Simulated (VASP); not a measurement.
Set up this calculation in VASP 6.6.1, as the native input.

```
Task                   : single point
Functional             : PBEsol
Potentials or basis    : VASP PAW PBE potentials, release 64 (Ga_d, Al, N)
Cutoff                 : 520 eV
k mesh                 : 6 × 6 × 2
Occupations            : fermi-dirac, width 0.05 eV
Spin                   : no spin polarisation
Dipole correction      : no
Further INCAR settings : ALGO = Normal; EDIFF = 1e-06; NBANDS = 31
```

The structure of Al3GaN4 (an interface model) lies in POSCAR:

```
Al3GaN4
1.0
    3.1138161393      0.0000000000      0.0000000000
   -1.5569080697      2.6966438794      0.0000000000
    0.0000000000      0.0000000000     10.1102729334
Ga Al N
1 3 4
Direct
    0.6666670000      0.3333330000      0.2591420000
    0.6666670000      0.3333330000      0.7581660000
    0.3333330000      0.6666670000      0.5112490000
    0.3333330000      0.6666670000      0.0047180000
    0.3333330000      0.6666670000      0.1925260000
    0.3333330000      0.6666670000      0.6991400000
    0.6666670000      0.3333330000      0.4531960000
    0.6666670000      0.3333330000      0.9459560000
```

One way to write it, as run:

INCAR

```
PREC = Accurate
ENCUT = 520
EDIFF = 1E-6
ISMEAR = -1
SIGMA = 0.05
LREAL = F
LASPH = T
NELM = 120
ALGO = Normal
ISIF = 2
LWAVE = F
LCHARG = F
GGA = PS
NBANDS = 31
GGA_COMPAT = F
```

KPOINTS

```
Automatic mesh
0
Gamma
  6 6 2
```

Potentials or basis: VASP PAW PBE potentials, release 64 (Ga_d, Al, N).

Run with:

```sh
$ cat potpaw_PBE.64/Ga_d/POTCAR potpaw_PBE.64/Al/POTCAR potpaw_PBE.64/N/POTCAR > POTCAR
$ mpirun -np 1 vasp_std > vasp.out
```

It gave:

```yaml
Pressure: 1.5 GPa
Largest_force: 0.019 eV/Å
Band_gap_on_the_k_mesh: 3.31 eV, direct
```

Caveat: the PAW data sets were made with another functional, which shifts forces and pressure a little.

Run time: 20 s on 1 thread of Intel(R) Xeon(R) Platinum 8559C (Emerald Rapids), on a shared host, peak memory 0.2 GiB.
